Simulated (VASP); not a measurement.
# AlFe3B (P4mm) in VASP: a series of runs

AlFe3B is run at these levels: PBE; tasks: single point, relaxation of cell and atoms.

Program: VASP 6.6.1. These are calculated values, not measurements. Logs are shortened: lines on timing, memory, paths and dates and some standing lists are left out, and cuts for length are marked.

## Step 1: The cell of the first run

It takes space group P4mm (No. 99, tetragonal). Conventional cell: a = 3.575 Å, b = 3.575 Å, c = 4.793 Å, α = 90.00°, β = 90.00°, γ = 90.00°. Al (site symmetry 4mm) has 6 Fe at 2.17 to 2.53 Å within 2.9 Å. Fe (site symmetry 4mm) has 4 Fe at 2.06 Å and 2 Al at 2.26 to 2.53 Å and 4 B at 2.56 Å within 2.7 Å. Within 2.6 Å of Fe (site symmetry 2mm) lie 2 B at 1.91 Å and 6 Fe at 2.06 to 2.53 Å and 2 Al at 2.17 Å. B (site symmetry 4mm) has 8 Fe at 1.91 to 2.56 Å within 2.6 Å.

The cell was generated, and may not be a known phase.

## Step 2: Single point, PBE, collinear spin, ferromagnetic start

Contents of INCAR:

```
SYSTEM = AlFe3B
ALGO = Normal
EDIFF = 1E-7
ENCUT = 520
GGA = PE
ISIF = 2
ISMEAR = 0
ISPIN = 2
LASPH = .TRUE.
LCHARG = .FALSE.
LMAXMIX = 4
LORBIT = 11
LREAL = .FALSE.
LWAVE = .FALSE.
MAGMOM = 0 4 4 4 0
NBANDS = 27
NELM = 150
PREC = Accurate
SIGMA = 0.1
```

Contents of KPOINTS:

```
k-points
0
G
  6 6 4
  0 0 0
```

Contents of POSCAR:

```
AlFe3B
1.0
    3.5752166500      0.0000000000      0.0000000000
    0.0000000000      3.5752166500      0.0000000000
    0.0000000000      0.0000000000      4.7928189800
Al Fe B
1 3 1
Direct
    0.5000000000      0.5000000000      0.4424666200
    0.5000000000      0.5000000000      0.9707763800
    0.5000000000      0.0000000000      0.1860750300
    0.0000000000      0.5000000000      0.1860750300
    0.0000000000      0.0000000000      0.0483067800
```

Potentials or basis: VASP PAW PBE potentials, release 64 (Al, Fe, B).

Started as:

```sh
> cat potpaw_PBE.64/Al/POTCAR potpaw_PBE.64/Fe/POTCAR potpaw_PBE.64/B/POTCAR > POTCAR
> mpirun -np 1 vasp_std > vasp.out
```

OUTCAR:

```text
SYSTEM = AlFe3B
   EDIFF = 1E-7
   ENCUT = 520
   GGA = PE
   ISIF = 2
   ISMEAR = 0
   ISPIN = 2
   LASPH = .TRUE.
   LORBIT = 11
   LREAL = .FALSE.
   NELM = 150
   PREC = Accurate

 ion  position               nearest neighbor table
   1  0.500  0.500  0.442-   3 2.17   4 2.17   3 2.17   4 2.17   2 2.26   2 2.53
   2  0.500  0.500  0.971-   3 2.06   4 2.06   3 2.06   4 2.06   1 2.26   1 2.53   5 2.56   5 2.56
                             5 2.56   5 2.56
   3  0.500  0.000  0.186-   5 1.91   5 1.91   2 2.06   2 2.06   1 2.17   1 2.17   4 2.53   4 2.53
                             4 2.53   4 2.53
   4  0.000  0.500  0.186-   5 1.91   5 1.91   2 2.06   2 2.06   1 2.17   1 2.17   3 2.53   3 2.53
                             3 2.53   3 2.53
   5  0.000  0.000  0.048-   3 1.91   4 1.91   4 1.91   3 1.91   2 2.56   2 2.56   2 2.56   2 2.56

  LATTYP: Found a simple tetragonal cell.
 ALAT       =     3.5752166500
 C/A-ratio  =     1.3405674255

  Lattice vectors:

 A1 = (   3.5752166500,   0.0000000000,   0.0000000000)
 A2 = (   0.0000000000,   3.5752166500,   0.0000000000)
 A3 = (   0.0000000000,   0.0000000000,   4.7928189800)

Analysis of symmetry for initial positions (statically):
=====================================================================
 Subroutine PRICEL returns:
 Original cell was already a primitive cell.

 Routine SETGRP: Setting up the symmetry group for a
 simple tetragonal supercell.

 Subroutine GETGRP returns: Found  8 space group operations
 (whereof  8 operations were pure point group operations)
 out of a pool of 16 trial point group operations.

The static configuration has the point symmetry C_4v.

Analysis of symmetry for dynamics (positions and initial velocities):
=====================================================================
 Subroutine PRICEL returns:
 Original cell was already a primitive cell.

 Routine SETGRP: Setting up the symmetry group for a
 simple tetragonal supercell.

 Subroutine GETGRP returns: Found  8 space group operations
 (whereof  8 operations were pure point group operations)
 out of a pool of 16 trial point group operations.

The dynamic configuration has the point symmetry C_4v.

Analysis of structural, dynamic, and magnetic symmetry:
=====================================================================
 Subroutine PRICEL returns:
 Original cell was already a primitive cell.

 Routine SETGRP: Setting up the symmetry group for a
 simple tetragonal supercell.

 Subroutine GETGRP returns: Found  8 space group operations
 (whereof  8 operations were pure point group operations)
 out of a pool of 16 trial point group operations.

The overall configuration has the point symmetry C_4v.

 Subroutine INISYM returns: Found  8 space group operations
 (whereof  8 operations are pure point group operations),
 and found     1 'primitive' translations

----------------------------------------------------------------------------------------

                                     Primitive cell

  volume of cell :      61.2626

  direct lattice vectors                    reciprocal lattice vectors
     3.575216650  0.000000000  0.000000000     0.279703329  0.000000000  0.000000000
     0.000000000  3.575216650  0.000000000     0.000000000  0.279703329  0.000000000
     0.000000000  0.000000000  4.792818980     0.000000000  0.000000000  0.208645477

  length of vectors
     3.575216650  3.575216650  4.792818980     0.279703329  0.279703329  0.208645477

  position of ions in fractional coordinates (direct lattice)
     0.500000000  0.500000000  0.442466620
     0.500000000  0.500000000  0.970776380
     0.500000000  0.000000000  0.186075030
     0.000000000  0.500000000  0.186075030
     0.000000000  0.000000000  0.048306780

  ion indices of the primitive-cell ions
   primitive index   ion index
                 1           1
                 2           2
                 3           3
                 4           4
                 5           5

----------------------------------------------------------------------------------------

 KPOINTS: k-points

Automatic generation of k-mesh.
 Grid dimensions read from file:
 generate k-points for:    6    6    4

 Generating k-lattice:

  Cartesian coordinates                     Fractional coordinates (reciprocal lattice)
     0.046617222  0.000000000  0.000000000     0.166666667  0.000000000  0.000000000
     0.000000000  0.046617222  0.000000000     0.000000000  0.166666667  0.000000000
     0.000000000  0.000000000  0.052161369     0.000000000  0.000000000  0.250000000

  Length of vectors
     0.046617222  0.046617222  0.052161369

  Shift w.r.t. Gamma in fractional coordinates (k-lattice)
     0.000000000  0.000000000  0.000000000

 Subroutine IBZKPT returns following result:
 ===========================================

 Found     30 irreducible k-points:

 Following reciprocal coordinates:
            Coordinates               Weight
  0.000000  0.000000  0.000000      1.000000
  0.166667  0.000000  0.000000      4.000000
  0.333333  0.000000  0.000000      4.000000
  0.500000  0.000000  0.000000      2.000000
  0.166667  0.166667  0.000000      4.000000
  0.333333  0.166667  0.000000      8.000000
[... 16 lines left out ...]
  0.333333  0.000000  0.500000      4.000000
  0.500000  0.000000  0.500000      2.000000
 [... further k-points ...]
   k-points           NKPTS =     30   k-points in BZ     NKDIM =     30   number of bands    NBANDS=     27
   number of dos      NEDOS =    301   number of ions     NIONS =      5
   total plane-waves  NPLWV =  28224
   dimension x,y,z NGX =    28 NGY =   28 NGZ =   36
   dimension x,y,z NGXF=    56 NGYF=   56 NGZF=   72
   ions per type =               1   3   1
   NGX,Y,Z   is equivalent  to a cutoff of  13.02, 13.02, 12.49 a.u.
   NGXF,Y,Z  is equivalent  to a cutoff of  26.04, 26.04, 24.97 a.u.
 SYSTEM =  AlFe3B
   PREC   = accura    normal or accurate (medium, high low for compatibility)
   ISTART =      0    job   : 0-new  1-cont  2-samecut
   ICHARG =      2    charge: 1-file 2-atom 10-const
   ISPIN  =      2    spin polarized calculation?
   LNONCOLLINEAR =      F non collinear calculations
   LSORBIT =      F    spin-orbit coupling
   LASPH  =      T    aspherical Exc in radial PAW
   ENCUT  =  520.0 eV  38.22 Ry    6.18 a.u.   6.65  6.65  8.91*2*pi/ulx,y,z
   NELM   =    150;   NELMIN=  2; NELMDL= -5     # of ELM steps
   EDIFF  = 0.1E-06   stopping-criterion for ELM
   LREAL  =      F    real-space projection
   EDIFFG = 0.1E-05   stopping-criterion for IOM
   NSW    =      0    number of steps for IOM
   IBRION =     -1    ionic relax: 0-MD 1-quasi-New 2-CG
   NFREE  =      0    steps in history (QN), initial steepest desc. (CG)
   ISIF   =      2    stress and relaxation
   ISYM   =      2    0-nonsym 1-usesym 2-fastsym
   POTIM  = 0.5000    time-step for ionic-motion
   TEBEG  =    0.0;   TEEND  =   0.0 temperature during run
   PSTRESS=    0.0 pullay stress
   NELECT =      30.0000    total number of electrons
   NUPDOWN=      -1.0000    fix difference up-down
   EMIN   =  10.00;   EMAX   =-10.00  energy-range for DOS
   EFERMI =   0.00;   METHOD = LEGACY
   ISMEAR =     0;   SIGMA  =   0.10  broadening in eV -4-tet -1-fermi 0-gaus
   EFERMI_NEDOS =   21; number of points for ismear=-14 and -15
   IALGO  =     38    algorithm
   IMIX   =      4    mixing-type and parameters
     AMIX     =   0.40;   BMIX     =  1.00
     AMIX_MAG =   1.60;   BMIX_MAG =  1.00
  volume/ion in A,a.u.               =      12.25        82.68
  Fermi-wavevector in a.u.,A,eV,Ry     =   1.290377  2.438459 22.654696  1.665073
  Thomas-Fermi vector in A             =   2.422212
   LORBIT       =     11    0 simple, 1 ext, 2 COOP (PROOUT), +10 PAW based schemes
   GGA     = PE    functional components
   LHFCALC =     F    Hartree Fock is set to
   AEXX    =    0.0000 exact exchange contribution
   IVDW    =     0    specifies the selected vdW correction
   LEPSILON=     F    determine dielectric tensor
   LRPA    =     F    only Hartree local field effects (RPA)
 spin polarized calculation
 Gauss-broadening in eV      SIGMA  =   0.10
  energy-cutoff  :      520.00
  volume of cell :       61.26
 maximum number of plane-waves:      1696
 NGX is ok and might be reduce to    28

 number of electron      30.0000000 magnetization      12.0000000

 number of electron      29.9999981 magnetization       3.8519305

 Free energy of the ion-electron system (eV)
  ---------------------------------------------------
  ext. energy  EPLUGINS =         0.00000000
  ---------------------------------------------------
  free energy    TOTEN  =       -29.93723475 eV

  energy without entropy =      -29.91854193  energy(sigma->0) =      -29.92788834

 E-fermi :   5.5393     XC(G=0): -11.3245

 val. band max:        5.5368468744   @ k =   0.0000   0.0000   0.2500
 cond. band min:       5.5446658743   @ k =   0.5000   0.3333   0.0000
 fundamental gap:      0.0078189999
 Fermi energy:         5.5393182833

 spin component 1

 k-point     1 :       0.0000    0.0000    0.0000
  band No.  band energies     occupation
      1      -4.8108      1.00000
      2      -1.5598      1.00000
      3       0.3167      1.00000
      4       0.5183      1.00000
      5       1.5289      1.00000
      6       1.5289      1.00000
[... 19 lines left out ...]
     26      16.3045      0.00000
     27      16.6632      0.00000

 k-point     2 :       0.1667    0.0000    0.0000
  band No.  band energies     occupation
      1      -4.4892      1.00000
      2      -1.4681      1.00000
      3       0.2359      1.00000
      4       0.6385      1.00000
      5       1.5100      1.00000
      6       1.5820      1.00000
[... 652 lines left out ...]
 k-point    24 :       0.5000    0.0000    0.5000
  band No.  band energies     occupation
      1      -2.4461      1.00000
      2      -1.3874      1.00000
      3       0.0826      1.00000
      4       0.3119      1.00000
      5       0.6133      1.00000
      6       1.5374      1.00000
[... 19 lines left out ...]
     26      14.0800      0.00000
     27      15.7717      0.00000

 [... further k-points ...]

 spin component 2

 k-point     1 :       0.0000    0.0000    0.0000
  band No.  band energies     occupation
      1      -4.7079      1.00000
      2      -1.1726      1.00000
      3       0.9763      1.00000
      4       1.4538      1.00000
      5       2.1700      1.00000
      6       2.1700      1.00000
[... 19 lines left out ...]
     26      16.3645      0.00000
     27      17.1235      0.00000

 k-point     2 :       0.1667    0.0000    0.0000
  band No.  band energies     occupation
      1      -4.3869      1.00000
      2      -1.0888      1.00000
      3       1.1575      1.00000
      4       1.3046      1.00000
      5       2.0269      1.00000
      6       2.3623      1.00000
[... 652 lines left out ...]
 k-point    24 :       0.5000    0.0000    0.5000
  band No.  band energies     occupation
      1      -2.3550      1.00000
      2      -1.1950      1.00000
      3       0.6957      1.00000
      4       1.0762      1.00000
      5       1.2615      1.00000
      6       2.4857      1.00000
[... 19 lines left out ...]
     26      14.4219      0.00000
     27      15.9443      0.00000

 [... further k-points ...]

------------------------ aborting loop because EDIFF is reached ----------------------------------------

  FORCE on cell =-STRESS in cart. coord.  units (eV):
  Direction    XX          YY          ZZ          XY          YZ          ZX
  --------------------------------------------------------------------------------------
  -------------------------------------------------------------------------------------
  Total       19.3875215     19.3875215     18.9899237      0.0000000      0.0000000      0.0000000
  in kB      507.0340441    507.0340441    496.6358277      0.0000000      0.0000000      0.0000000
  external PRESSURE =     503.5679720 kB  Pullay stress =       0.0000000 kB

 VOLUME and BASIS-vectors are now :
 -----------------------------------------------------------------------------
  energy-cutoff  :      520.00
  volume of cell :       61.26
      direct lattice vectors                 reciprocal lattice vectors
     3.575216650  0.000000000  0.000000000     0.279703329  0.000000000  0.000000000
     0.000000000  3.575216650  0.000000000     0.000000000  0.279703329  0.000000000
     0.000000000  0.000000000  4.792818980     0.000000000  0.000000000  0.208645477

 POSITION                                       TOTAL-FORCE (eV/Angst)
 -----------------------------------------------------------------------------------
      1.78761      1.78761      2.12066         0.000000      0.000000      7.240230
      1.78761      1.78761      4.65276         0.000000     -0.000000     -8.075634
      1.78761      0.00000      0.89182         0.000000     -0.000000      1.063069
      0.00000      1.78761      0.89182         0.000000     -0.000000      1.063069
      0.00000      0.00000      0.23153         0.000000     -0.000000     -1.290733
 -----------------------------------------------------------------------------------
    total drift:                                0.000000      0.000000     -0.000134

  FREE ENERGIE OF THE ION-ELECTRON SYSTEM (eV)
  ---------------------------------------------------
  free  energy   TOTEN  =       -29.9372347536 eV

  energy  without entropy=      -29.9185419288  energy(sigma->0) =      -29.92788834

 total charge

# of ion       s       p       d       tot
------------------------------------------
    1        0.524   0.464   0.000   0.989
    2        0.618   0.619   6.551   7.789
    3        0.629   0.832   6.794   8.255
    4        0.629   0.832   6.794   8.255
    5        0.772   1.139   0.000   1.910
--------------------------------------------------
tot          3.172   3.886  20.139  27.197

 magnetization (x)

# of ion       s       p       d       tot
------------------------------------------
    1       -0.008  -0.015   0.000  -0.023
    2        0.011   0.031   2.079   2.121
    3       -0.005  -0.007   0.824   0.812
    4       -0.005  -0.007   0.824   0.812
    5        0.008  -0.035   0.000  -0.028
--------------------------------------------------
tot          0.001  -0.033   3.727   3.694
```

Run time: 2.5 min. Hardware: 1 thread of Intel Xeon 6975P-C (Granite Rapids), shared host; peak memory 0.23 GiB.

What came out:

- Free energy: -29.9372 eV
- Pressure: 50.4 GPa
- Largest force: 8.076 eV/Å
- Net moment: 3.85 μB per cell
- Site moments: Al -0.02; Fe +2.12, +0.81 (each value once); B -0.03 μB
- Valence electrons inside the program's atomic spheres: Al 0.99; Fe 7.79, 8.26 (each value once); B 1.91

Forces on the atoms (eV/Å):
```
Al   0.000  0.000  7.240
Fe   0.000  0.000 -8.076
Fe   0.000  0.000  1.063
Fe   0.000  0.000  1.063
B    0.000  0.000 -1.291
```

Caveat: the cell stands under pressure; forces of over 1 eV/Å act on the atoms, so gaps and moduli don't describe the material at rest.

[end of part 1 of 2]
